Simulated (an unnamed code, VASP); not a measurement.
## MgS: VASP beside the unnamed code

Contents of INCAR:

```
ALGO = Normal
EDIFF = 1E-7
EDIFFG = -0.01
ENCUT = 520
GGA = PS
IBRION = 2
ISIF = 2
ISMEAR = -1
LASPH = T
LCHARG = F
LREAL = F
LWAVE = F
NELM = 60
NSW = 60
PREC = Accurate
SIGMA = 0.05
```

Contents of KPOINTS:

```
k-points
0
Gamma
  6 6 4
```

POSCAR

```
MgS
1.0
    4.0346224068      0.0000000000      0.0000000000
   -2.0173112034      3.4940854990      0.0000000000
    0.0000000000      0.0000000000      6.4322941800
S Mg
2 2
Direct
    0.6666666667      0.3333333333      0.8792441500
    0.3333333333      0.6666666667      0.3792441500
    0.3333333333      0.6666666667      0.9957548500
    0.6666666667      0.3333333333      0.4957548500
```

input.yaml

```yaml
crystal:
  lattice:
    - [4.0346224068, 0.0, 0.0]
    - [-2.0173112034, 3.494085499, 0.0]
    - [0.0, 0.0, 6.43229418]
  atoms:
    - { symbol: S, position: [0.6666666667, 0.3333333333, 0.87924415] }
    - { symbol: S, position: [0.3333333333, 0.6666666667, 0.37924415] }
    - { symbol: Mg, position: [0.3333333333, 0.6666666667, 0.99575485] }
    - { symbol: Mg, position: [0.6666666667, 0.3333333333, 0.49575485] }
hamiltonian:
  xc: pbesol
  pseudopotentials: { kind: paw }
kpoints:
  mp_grid: { grid: [6, 6, 4] }
scf:
  occupations: { method: fermi_dirac, width: 0.05 }
output:
  forces: true
  stress: true
  eigenvalues: true
relax:
  f_tol: 0.01
  max_steps: 40
```

Alike in both runs: task relaxation of the atoms; functional PBEsol; k mesh 6 × 6 × 4; occupations fermi-dirac, width 0.05 eV; no spin polarisation.

|  | VASP | unnamed code |
| --- | --- | --- |
| version | VASP 6.6.1 | unnamed code |
| potentials or method | VASP PAW PBE potentials, release 64 (S, Mg) | unnamed-code PAW |
| plane-wave cutoff (eV) | 520 | 420 |
| valence electrons in the cell | 16 | 32 |

```csv
,VASP,unnamed code,unnamed code less VASP
"gap on the k mesh at the Fermi level, each at its own relaxed structure (eV)",3.28,3.28,-0.003
```

VASP's potentials were made for PBE, not for PBEsol. VASP's potentials hold 16 valence electrons a cell and the unnamed code's 32, so a difference there can come from the potentials and not from the codes.

Run times:

- unnamed code: 5 s of wall time on 2 threads of an Intel Xeon Platinum 8259CL (Skylake/Cascade Lake), started by `dft run input.yaml --threads 2 --pin off --max-ram 5632MiB --backend cpu --events-out ev --progress --plain --runs-dir out`.

Each time is that of a single run on a shared host, so it is rough. The unnamed code's time covers its whole relaxation, of 3 steps. The unnamed code was a development build. These times show the scale of the cost.
